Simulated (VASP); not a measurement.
Here is a VASP 6.6.1 calculation.

The input INCAR:

```
SYSTEM = BP
PREC = Accurate
ENCUT = 600
EDIFF = 1E-8
ISMEAR = 0
SIGMA = 0.01
LREAL = .FALSE.
LASPH = .TRUE.
NELM = 100
ALGO = Normal
ISIF = 3
LWAVE = .FALSE.
LCHARG = .FALSE.
GGA = CA
NBANDS = 11
IBRION = 6
NFREE = 2
POTIM = 0.015
NSW = 1
```

Contents of KPOINTS:

```
Automatic mesh
0
G
  10 10 10
  0 0 0
```

POSCAR

```
BP
1.0
    0.0000000000      2.2250781898      2.2250781898
    2.2250781898      0.0000000000      2.2250781898
    2.2250781898      2.2250781898      0.0000000000
B P
1 1
Direct
    0.0000000000      0.0000000000      0.0000000000
    0.7500000000      0.7500000000      0.7500000000
```

Potentials or basis: VASP PAW LDA potentials, release 64 (B, P).

Launch:

```bash
$ cat potpaw_LDA.64/B/POTCAR potpaw_LDA.64/P/POTCAR > POTCAR
$ mpirun -np 1 vasp_std > vasp.out
```

**Question.** Estimate the elastic constants C11, C12, C44.

**Answer.** 380, 100, 204 GPa.

**Question.** What does it give for the Voigt bulk modulus?

**Answer.** 194 GPa.

**Question.** Predict the highest phonon frequency at Γ, LO-TO splitting left out.

**Answer.** 842 cm⁻¹.

Elastic tensor in Voigt notation (GPa, in the Cartesian axes of the cell as first typed):
```
380 100 100   0   0   0
100 380 100   0   0   0
100 100 380   0   0   0
  0   0   0 204   0   0
  0   0   0   0 204   0
  0   0   0   0   0 204
```

Note on the elastic constants: the cell is under a pressure of 4.9 GPa, the mean of the first three numbers on the first "in kB" line of OUTCAR. VASP's IBRION = 6 tables leave the pressure out of the nine constants of the upper-left block (C11, C12, …, C33). This is a convention, and it matters only for a stressed cell: the moduli and the test of stability need the slopes of stress against strain, which include it. So 4.9 GPa was added to those nine, and the others, such as C44, are unchanged. That makes C11 380 GPa in place of 376, and the Voigt bulk modulus 194 GPa in place of 189.

Caveat: the cell is under stress, which shifts elastic constants.

Timing: the LDA elastic-constant run behind this (2 atoms in its input) took 8.7 min of wall time on one MPI rank of Intel Xeon 6975P-C. The host was shared, so the time is rough.
